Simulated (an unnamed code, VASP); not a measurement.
# One calculation of ZrS2, two programs

The input INCAR:

```
SYSTEM = ZrS2
PREC = Accurate
ENCUT = 500
EDIFF = 1E-6
ISMEAR = -1
SIGMA = 0.01
LREAL = .False.
LASPH = .True.
NELM = 120
ALGO = Normal
ISIF = 2
LWAVE = .False.
LCHARG = .False.
GGA = PE
NBANDS = 19
GGA_COMPAT = .False.
```

The input KPOINTS:

```
Automatic mesh
0
Gamma
  10 10 5
  0 0 0
```

The input POSCAR:

```
ZrS2
1.0
    3.6299990406      0.0544499856      0.0544499856
   -1.7678444495      3.1164463920      0.0199300780
    0.0877500000      0.0877500000      5.8500000000
Zr S
1 2
Direct
    0.0000000000      0.0000000000      0.0000000000
    0.3333333333      0.6666666667      0.2492000000
    0.6666666667      0.3333333333      0.7508000000
```

Input for the unnamed code:

```yaml
crystal:
  lattice:
    - [3.6299990406, 0.0544499856, 0.0544499856]
    - [-1.7678444495, 3.116446392, 0.019930078]
    - [0.08775, 0.08775, 5.85]
  atoms:
    - { symbol: Zr, position: [0.0, 0.0, 0.0] }
    - { symbol: S, position: [0.3333333333, 0.6666666667, 0.2492] }
    - { symbol: S, position: [0.6666666667, 0.3333333333, 0.7508] }
kpoints:
  mp_grid: { grid: [10, 10, 5] }
  band_path:
    path:
      - [0.0, 0.0, 0.0]
      - [0.0, -0.5, 0.0]
      - [0.0, 0.0, 0.5]
      - [0.0, 0.0, 0.0]
      - [-0.5, 0.0, 0.0]
      - [-0.5, 0.5, -0.5]
      - [0.0, 0.0, 0.0]
      - [-0.5, 0.0, -0.5]
      - [-0.5, 0.5, 0.0]
    npoints: 5
scf:
  occupations: { method: fermi_dirac, width: 0.01 }
hamiltonian:
  xc: pbe
  pseudopotentials: { kind: all_electron, lapw: { basis_error: 0.001 } }
output:
  forces: true
  stress: true
  eigenvalues: true
```

Change from the starting cell: equal xy, yz and zx shear strains of +3 %.

Alike in both runs: task single point; functional PBE; k mesh 10 × 10 × 5; occupations fermi-dirac, width 0.01 eV; no spin polarisation.

|  | VASP | unnamed code |
| --- | --- | --- |
| version | VASP 6.6.1 | unnamed code |
| potentials or method | VASP PAW PBE potentials, release 64 (Zr_sv, S), cutoff 500 eV | all-electron LAPW, scalar-relativistic |

```tsv
	VASP	unnamed code	unnamed code less VASP
gap on the k mesh at the Fermi level (eV)	0.68	0.67	-0.002
pressure (GPa)	3.1	3.2	+0.06
traceless stress, the component that is largest in VASP (GPa)	-2.32	-2.32	+0.003
rms of the force components (eV/Å)	0.184	0.183	-0.0010
```

Atom by atom the forces differ by 0.002 eV/Å (rms over components). The unnamed code ran all-electron here, and VASP with PAW potentials.

Cost of the runs:

- unnamed code: 104 s of wall time on 1 thread of an Arm Neoverse V1, started by `dft run input.yaml --threads 1 --pin off --max-ram 4096MiB --backend cpu --events-out ev --progress --plain --runs-dir out`.

Each run was timed once on a shared host, so it is rough. A run may also have computed things that aren't shown. The unnamed code was a development build. These times show the scale of the cost.
